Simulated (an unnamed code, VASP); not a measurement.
## WS2: VASP beside the unnamed code

POSCAR

```
WS2
1.0
    3.1814541812      0.0000000000      0.0000000000
   -1.5907270906      2.7552201419      0.0000000000
    0.0000000000      0.0000000000     28.6961980389
W S
3 6
Direct
    0.6666666667      0.3333333333      0.6597159259
    0.3333333333      0.6666666667      0.8874820189
    0.3333333333      0.6666666667      0.4319799876
    0.6666666667      0.3333333333      0.9418083258
    0.6666666667      0.3333333333      0.4863292593
    0.3333333333      0.6666666667      0.7140622935
    0.6666666667      0.3333333333      0.8331337775
    0.6666666667      0.3333333333      0.3776530029
    0.3333333333      0.6666666667      0.6053693986
```

Contents of INCAR.step1:

```
SYSTEM = WS2
ALGO = Normal ; EDIFF = 1E-4
ENCUT = 520 ; GGA = PE
ISMEAR = 0 ; LASPH = .TRUE.
LCHARG = .FALSE. ; LREAL = .FALSE.
LWAVE = .TRUE. ; NBANDS = 49
NELM = 60 ; PREC = Accurate
SIGMA = 0.02
```

INCAR.step2

```
SYSTEM = WS2
ALGO = Normal ; EDIFF = 1E-6
ENCUT = 520 ; ISIF = 2
ISMEAR = 0 ; ISTART = 1
LASPH = .TRUE. ; LCHARG = .FALSE.
LMIXTAU = .TRUE. ; LREAL = .FALSE.
LWAVE = .FALSE. ; METAGGA = R2SCAN
NBANDS = 49 ; NELM = 60
PREC = Accurate ; SIGMA = 0.02
```

KPOINTS

```
k-points
0
G
  12 12 1
  0 0 0
```

Input for the unnamed code:

```yaml
crystal:
  lattice:
    - [3.1814541749, 0.0, 0.0]
    - [-1.5907270875, 2.7552201364, 0.0]
    - [0.0, 0.0, 28.6961995843]
  atoms:
    - { symbol: W, position: [0.6666666667, 0.3333333333, 0.6597159415] }
    - { symbol: W, position: [0.3333333333, 0.6666666667, 0.8874819528] }
    - { symbol: W, position: [0.3333333333, 0.6666666667, 0.4319800381] }
    - { symbol: S, position: [0.6666666667, 0.3333333333, 0.9418082564] }
    - { symbol: S, position: [0.6666666667, 0.3333333333, 0.4863293057] }
    - { symbol: S, position: [0.3333333333, 0.6666666667, 0.714062305] }
    - { symbol: S, position: [0.6666666667, 0.3333333333, 0.8331337153] }
    - { symbol: S, position: [0.6666666667, 0.3333333333, 0.3776530566] }
    - { symbol: S, position: [0.3333333333, 0.6666666667, 0.6053694185] }
basis:
  ecutwfc: 500
kpoints:
  mp_grid: { grid: [12, 12, 1] }
  band_path: { path: [VBM, CBM], npoints: 2 }
hamiltonian:
  xc: r2scan
scf:
  occupations: { method: gaussian, width: 0.02 }
output:
  forces: true
  stress: true
  eigenvalues: true
checkpoint:
  read: start.run
  write: ck
  compress: false
  write_wavefunctions: false
  write_every: 100000
```

Alike in both runs: task single point; functional r2SCAN; k mesh 12 × 12 × 1; occupations gaussian, width 0.02 eV; no spin polarisation.

```csv
,VASP,unnamed code
version,VASP 6.6.1,unnamed code
potentials or method,"VASP PAW PBE potentials, release 64 (W_sv, S)","scalar-relativistic, plane waves, PAW"
plane-wave cutoff (eV),520,500
valence electrons in the cell,78,78
```

```csv
,VASP,unnamed code,unnamed code less VASP
gap on the k mesh at the Fermi level (eV),1.50,1.48,-0.019
least direct gap on the mesh (eV),1.89,1.89,-0.004
rms of the force components (eV/Å),0.010,0.000,-0.0100
```

VASP's potentials were made for PBE, not for r2SCAN. Atom by atom the forces differ by 0.010 eV/Å (rms over components). The unnamed code's warnings: near symmetry operation missed by atoms.

Neither program's run includes spin-orbit coupling.

Run times:

- unnamed code: 30 s of wall time on 2 threads of a virtual AMD Turin (Zen 5), started by `dft run input.yaml --threads 2 --pin off --max-ram 5120MiB --backend cpu --events-out ev --progress --plain --runs-dir out`.

Each run was timed once on a shared host, so it is rough. A time includes anything else that the run computed. The unnamed code was a development build. These times show the scale of the cost.
